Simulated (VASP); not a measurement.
# NbTe (P-6m2) in VASP: a series of runs, part 2 of 2

VASP 6.6.1. The steps go on from the part before.

**4. Relaxation of cell and atoms, revPBE+D4+U (20.18 Å³/atom)**

This run uses another cell than the first one, of 20.18 Å³/atom.

INCAR reads:

```
SYSTEM = NbTe
ALGO = Normal
EDIFF = 1E-7
EDIFFG = -0.005
ENCUT = 500
GGA = RE
GGA_COMPAT = .False.
IBRION = 2
ISIF = 3
ISMEAR = -1
IVDW = 13
LASPH = .True.
LCHARG = .False.
LDAU = .True.
LDAUJ = 0 0
LDAUL = -1 2
LDAUPRINT = 1
LDAUTYPE = 2
LDAUU = 0 6
LMAXMIX = 4
LREAL = .False.
LWAVE = .False.
NELM = 200
NELMIN = 4
NSW = 80
PREC = Accurate
SIGMA = 0.02
```

KPOINTS reads:

```
k-points
0
Gamma
  8 8 7
  0 0 0
```

POSCAR reads:

```
NbTe
1.0
    3.6014715122      0.0000000000      0.0000000000
   -1.8007357561      3.1189658206      0.0000000000
    0.0000000000      0.0000000000      3.5929483403
Te Nb
1 1
Direct
    0.6666666667      0.3333333333      0.0000000000
    0.0000000000      0.0000000000      0.5000000000
```

The run is started by

```console
> cat potpaw_PBE.64/Te/POTCAR potpaw_PBE.64/Nb_sv/POTCAR > POTCAR
> mpirun -np 1 vasp_std > vasp.out
```

Run time: 1.8 min. Hardware: 1 thread of Intel Xeon (Emerald Rapids), shared host; peak memory 0.18 GiB.

The run converged. Its results:

| Item | Value |
| --- | --- |
| Free energy | -8.9650 eV |
| Relaxed volume | 21.82 Å³/atom |
| Relaxed cell | a = 3.654 Å, b = 3.654 Å, c = 3.775 Å, α = 90.00°, β = 90.00°, γ = 120.00° |
| Space group after relaxing (to 0.1 Å) | P-6m2 (No. 187) |
| Energy gained by relaxing | 72.4 meV/atom |
| Ionic steps | 10 |
| Pressure after relaxing | 0.0 GPa |
| Band gap on the k mesh | zero (an odd number of electrons rules out a gap without spin polarisation) |
| Dispersion energy per atom | -0.751 eV |

Step by step:
| step | energy change (eV) | largest force (eV/Å) | pressure (GPa) | volume (Å³) |
| --- | --- | --- | --- | --- |
| 1 | 0.0000 | 0.0000 | 13.10 | 40.36 |
| 2 | 0.2095 | 0.0000 | -13.77 | 50.76 |
| 3 | -0.1407 | 0.0000 | -0.70 | 44.04 |
| 4 | -0.1410 | 0.0000 | -0.28 | 43.90 |
| 5 | -0.1410 | 0.0000 | -0.07 | 43.82 |
| 6 | -0.1438 | 0.0000 | 0.05 | 43.70 |
| 7 | -0.1448 | 0.0000 | 0.18 | 43.59 |
| 8 | -0.1448 | 0.0000 | 0.17 | 43.59 |
| 9 | -0.1447 | 0.0000 | -0.29 | 43.75 |
| 10 | -0.1448 | 0.0000 | 0.02 | 43.64 |

Final structure:
```
Te Nb
1.0
     3.65367    0.00000    0.00000
    -1.82684    3.16417    0.00000
     0.00000    0.00000    3.77518
Te Nb
1 1
Direct
  0.66667 0.33333 0.00000
  0.00000 0.00000 0.50000
```

Levels at points of the mesh, in eV from the Fermi level:
| k point | band 6 | band 7 | band 8 | band 9 | band 10 | band 11 | band 12 | band 13 |
| --- | --- | --- | --- | --- | --- | --- | --- | --- |
| (0.00, 0.00, 0.00) | -3.18 | -3.16 | -3.16 | -3.14 | 0.15 | 0.15 | 2.23 | 2.23 |
| (0.50, 0.00, 0.00) | -7.74 | -4.33 | -2.88 | -2.75 | -0.25 | 1.47 | 1.85 | 2.56 |

Eigenvalues of the final occupation matrices:
```
    site  spin  trace               eigenvalues
site 2 d     1   1.07  0.16 0.22 0.22 0.23 0.23
site 2 d     2   1.07  0.16 0.22 0.22 0.23 0.23
```

Caveat: the PAW data sets were made with another functional, which shifts forces and pressure a little; spin-orbit coupling is left out, which moves the levels of the heavy elements; an odd number of electrons without spin polarisation forces a metal; a magnetic or distorted state may lie lower; U without spin polarisation on a metal has little footing; the U is typed as a test and isn't derived for this compound.

**5. Single point, PBEsol**

This run uses another cell than the first one, of 17.71 Å³/atom.

INCAR reads:

```
SYSTEM = NbTe
  ALGO = Normal
  EDIFF = 1E-6
  ENCUT = 500
  GGA = PS
  GGA_COMPAT = .False.
  ISIF = 2
  ISMEAR = -1
  LASPH = .True.
  LCHARG = .False.
  LREAL = .False.
  LWAVE = .False.
  NBANDS = 16
  NELM = 120
  PREC = Accurate
  SIGMA = 0.05
```

KPOINTS is that of step 4.

POSCAR reads:

```
NbTe
1.0
    3.3281432486      0.0000000000      0.0000000000
   -1.6640716243      2.8822566007      0.0000000000
    0.0000000000      0.0000000000      3.6919340143
Te Nb
1 1
Direct
    0.6666666667      0.3333333333      0.0000000000
    0.0000000000      0.0000000000      0.5000000000
```

The run is started by

```console
> cat potpaw_PBE.64/Te/POTCAR potpaw_PBE.64/Nb_sv/POTCAR > POTCAR
> mpirun -np 1 vasp_std > vasp.out
```

Run time: 18 s. Hardware: 1 thread of Intel Xeon 8481C, shared host; peak memory 0.16 GiB.

It converged, with:

- Free energy: -14.3653 eV
- Pressure: 29.8 GPa
- Band gap on the k mesh: zero (an odd number of electrons rules out a gap without spin polarisation)

Levels at points of the mesh, in eV from the Fermi level:
| k point | band 8 | band 9 | band 10 | band 11 | band 12 | band 13 |
| --- | --- | --- | --- | --- | --- | --- |
| (0.00, 0.00, 0.00) | -2.92 | -2.92 | 0.23 | 0.23 | 3.50 | 3.50 |
| (0.50, 0.00, 0.00) | -3.56 | -2.04 | -0.32 | 2.15 | 2.78 | 3.22 |

Caveat: the cell stands under pressure; the PAW data sets were made with another functional, which shifts forces and pressure a little; spin-orbit coupling is left out, which moves the levels of the heavy elements; an odd number of electrons without spin polarisation forces a metal; a magnetic or distorted state may lie lower.

**6. The runs side by side**

| task | level | spin | U | cell | k mesh | cutoff (eV) | smearing | gap on the mesh (eV) | pressure (GPa) |
| --- | --- | --- | --- | --- | --- | --- | --- | --- | --- |
| single point | r2SCAN | non-collinear, zero start, SOC | - | a = 3.703, b = 3.703, c = 3.694 Å, angles 90.0, 90.0, 120.0°, 2 atoms | 7 × 7 × 6 | 520 | methfessel-paxton 0.05 eV | - | -1.6 |
| relaxation of cell and atoms | revPBE+D4+U | off | Nb d U = 6.0 eV | relaxed from a = 3.601, b = 3.601, c = 3.593 Å, angles 90.0, 90.0, 120.0°, 2 atoms | 8 × 8 × 7 | 500 | fermi-dirac 0.02 eV | none | 0.0 |
| single point | PBEsol | off | - | a = 3.328, b = 3.328, c = 3.692 Å, angles 90.0, 90.0, 120.0°, 2 atoms | 8 × 8 × 7 | 500 | fermi-dirac 0.05 eV | none | 29.8 |

Alike in all rows: potentials or basis VASP PAW PBE potentials, release 64 (Te, Nb_sv).

Caveats: the PAW data sets were made with another functional, which shifts forces and pressure a little; spin-orbit coupling is left out, which moves the levels of the heavy elements (at least some runs); an odd number of electrons without spin polarisation forces a metal (at least some runs); a magnetic or distorted state may lie lower (at least some runs); U without spin polarisation on a metal has little footing (at least some runs); the U is typed as a test and isn't derived for this compound (at least some runs); the cell stands under pressure (at least some runs).

Total energies depend on the potentials used, so only differences within one code and one set of settings carry meaning.
